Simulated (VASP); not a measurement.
BaTiO3: single point with PBE

BaTiO3:

```
Ba Ti O
1.0
     4.01923    0.00000    0.00000
     0.00000    4.01923    0.00000
     0.00000    0.00000    4.01928
Ba Ti O
1 1 3
Direct
  0.00000 0.00000 0.00000
  0.55387 0.55387 0.55387
  0.50000 0.50000 0.00000
  0.50000 0.00000 0.50000
  0.00000 0.50000 0.50000
```

This cell differs from its parent crystal: atom 2 (Ti) moved +0.375 Å along Cartesian [1 1 1].

```json
{
 "Program": "VASP 6.6.1",
 "Task": "single point",
 "Functional": "PBE",
 "Potentials or basis": "VASP PAW PBE potentials, release 64 (Ba_sv, Ti_sv, O)",
 "Cutoff": "520 eV",
 "k mesh": "8 × 8 × 8",
 "Occupations": "gaussian, width 0.05 eV",
 "Spin": "no spin polarisation"
}
```

* Pressure: 9.1 GPa
* Largest force: 2.746 eV/Å
* Band gap on the k mesh: 3.14 eV (least direct gap 3.73 eV)

Forces in eV/Å, atoms in the order of the input:
```
Ba   0.815  0.815  0.815
Ti  -1.585 -1.585 -1.585
O    0.247  0.247  0.276
O    0.247  0.276  0.247
O    0.276  0.247  0.247
```

Stress tensor (GPa, compression positive):
```
9.08 1.38 1.38
1.38 9.08 1.38
1.38 1.38 9.08
```

Levels at points of the mesh, in eV from the valence-band top:
| k point | band 18 | band 19 | band 20 | band 21 | band 22 | band 23 |
| --- | --- | --- | --- | --- | --- | --- |
| (0.00, 0.00, 0.00) | -0.78 | -0.78 | -0.78 | 3.23 | 3.23 | 3.44 |
| (0.50, 0.00, 0.00) | -1.53 | -1.29 | -0.89 | 3.50 | 3.95 | 4.39 |
| (0.50, 0.50, 0.00) | -1.01 | -0.87 | -0.11 | 4.03 | 4.23 | 4.55 |
| (0.00, 0.00, 0.50) | -1.53 | -1.29 | -0.89 | 3.50 | 3.95 | 4.39 |
| (0.50, 0.00, 0.50) | -1.01 | -0.87 | -0.11 | 4.03 | 4.23 | 4.55 |
| (0.50, 0.50, 0.50) | -0.04 | -0.04 | 0.00 | 3.93 | 4.67 | 4.67 |

It took 110 s on 1 thread of Intel(R) Xeon(R) 6975P-C (Granite Rapids) (shared host), peak memory 0.37 GiB.

Caveat: the cell differs from its parent crystal (atom 2 (Ti) moved +0.375 Å along Cartesian [1 1 1]); the cell stands under pressure; spin-orbit coupling is left out, which moves the levels of the heavy elements; forces of over 1 eV/Å act on the atoms, so gaps and moduli don't describe the material at rest. A k mesh can miss the band edges.
